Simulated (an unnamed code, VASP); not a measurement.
# PdPtSe2: VASP beside the unnamed code

Contents of INCAR:

```
SYSTEM = PdPtSe2
PREC = Accurate ; ENCUT = 600
EDIFF = 1E-6 ; ISMEAR = 0
SIGMA = 0.15 ; LREAL = Auto
LASPH = .True. ; NELM = 100
ALGO = Normal ; ISIF = 3
LWAVE = .False. ; LCHARG = .False.
GGA = PE ; IBRION = 2
NSW = 36 ; EDIFFG = -0.08
```

KPOINTS

```
regular mesh
0
Gamma
  2 2 2
  0 0 0
```

POSCAR

```
PdPtSe2
1.0
    6.8600000000      0.0000000000      0.0000000000
    0.0000000000      6.8600000000      0.0000000000
    0.0000000000      0.0000000000      7.0700000000
Pd Pt Se
4 4 8
Direct
    0.2500000000      0.5350000000      0.5000000000
    0.7500000000      0.4650000000      0.5000000000
    0.4650000000      0.2500000000      0.0000000000
    0.5350000000      0.7500000000      0.0000000000
    0.0000000000      0.5000000000      0.0000000000
    0.5000000000      0.0000000000      0.5000000000
    0.0000000000      0.0000000000      0.7500000000
    0.0000000000      0.0000000000      0.2500000000
    0.8100000000      0.6800000000      0.7700000000
    0.1900000000      0.3200000000      0.7700000000
    0.8100000000      0.6800000000      0.2300000000
    0.1900000000      0.3200000000      0.2300000000
    0.6800000000      0.1900000000      0.2700000000
    0.6800000000      0.1900000000      0.7300000000
    0.3200000000      0.8100000000      0.2700000000
    0.3200000000      0.8100000000      0.7300000000
```

Input for the unnamed code:

```yaml
crystal:
  lattice:
    - [6.86, 0.0, 0.0]
    - [0.0, 6.86, 0.0]
    - [0.0, 0.0, 7.07]
  atoms:
    - { symbol: Pd, position: [0.25, 0.535, 0.5] }
    - { symbol: Pd, position: [0.75, 0.465, 0.5] }
    - { symbol: Pd, position: [0.465, 0.25, 0.0] }
    - { symbol: Pd, position: [0.535, 0.75, 0.0] }
    - { symbol: Pt, position: [0.0, 0.5, 0.0] }
    - { symbol: Pt, position: [0.5, 0.0, 0.5] }
    - { symbol: Pt, position: [0.0, 0.0, 0.75] }
    - { symbol: Pt, position: [0.0, 0.0, 0.25] }
    - { symbol: Se, position: [0.81, 0.68, 0.77] }
    - { symbol: Se, position: [0.19, 0.32, 0.77] }
    - { symbol: Se, position: [0.81, 0.68, 0.23] }
    - { symbol: Se, position: [0.19, 0.32, 0.23] }
    - { symbol: Se, position: [0.68, 0.19, 0.27] }
    - { symbol: Se, position: [0.68, 0.19, 0.73] }
    - { symbol: Se, position: [0.32, 0.81, 0.27] }
    - { symbol: Se, position: [0.32, 0.81, 0.73] }
basis:
  ecutwfc: 420
kpoints:
  mp_grid: { grid: [2, 2, 2] }
hamiltonian:
  xc: pbe
scf:
  occupations: { method: gaussian, width: 0.15 }
  lower_state_search: "off"
output:
  forces: true
  stress: true
  eigenvalues: true
relax:
  adjacent_minimum: "off"
  f_tol: 0.08
  max_steps: 16
  cell: { stress_tol: 0.8 }
```

Alike in both runs: task relaxation of cell and atoms; functional PBE; k mesh 2 × 2 × 2; occupations gaussian, width 0.15 eV; no spin polarisation.

|  | VASP | unnamed code |
| --- | --- | --- |
| version | VASP 6.6.1 | unnamed code |
| potentials or method | VASP PAW PBE potentials, release 64 (Pd, Pt, Se) | scalar-relativistic, plane waves, PAW |
| plane-wave cutoff (eV) | 600 | 420 |
| valence electrons in the cell | 128 | 272 |

|  | VASP | unnamed code | unnamed code less VASP |
| --- | --- | --- | --- |
| gap on the k mesh at the Fermi level, each at its own relaxed structure (eV) | none | none | - |
| relaxed volume (Å³/atom) | 20.56 | 20.58 | +0.019 |
| relaxed length of the cell vector where the two differ most in proportion (Å) | 7.028 | 7.044 | +0.0161 |

A gap of «none» marks a metal or a gap that the smearing closes. VASP's potentials hold 128 valence electrons a cell and the unnamed code's 272, so a difference there can come from the potentials and not from the codes.

The k mesh is coarse, so the values compare programs but aren't converged. Spin-orbit coupling is off throughout.

Run times:

- unnamed code: 34 s of wall time on 1 thread of an AMD EPYC 9R45 (Zen 5), started by `dft run input.yaml --threads 1 --pin off --max-ram 2560MiB --backend cpu --events-out ev --progress --plain --runs-dir out`.

Each run was timed once on a shared host, so it is rough. The unnamed code's time covers its whole relaxation, of 4 steps. The unnamed code was a development build.
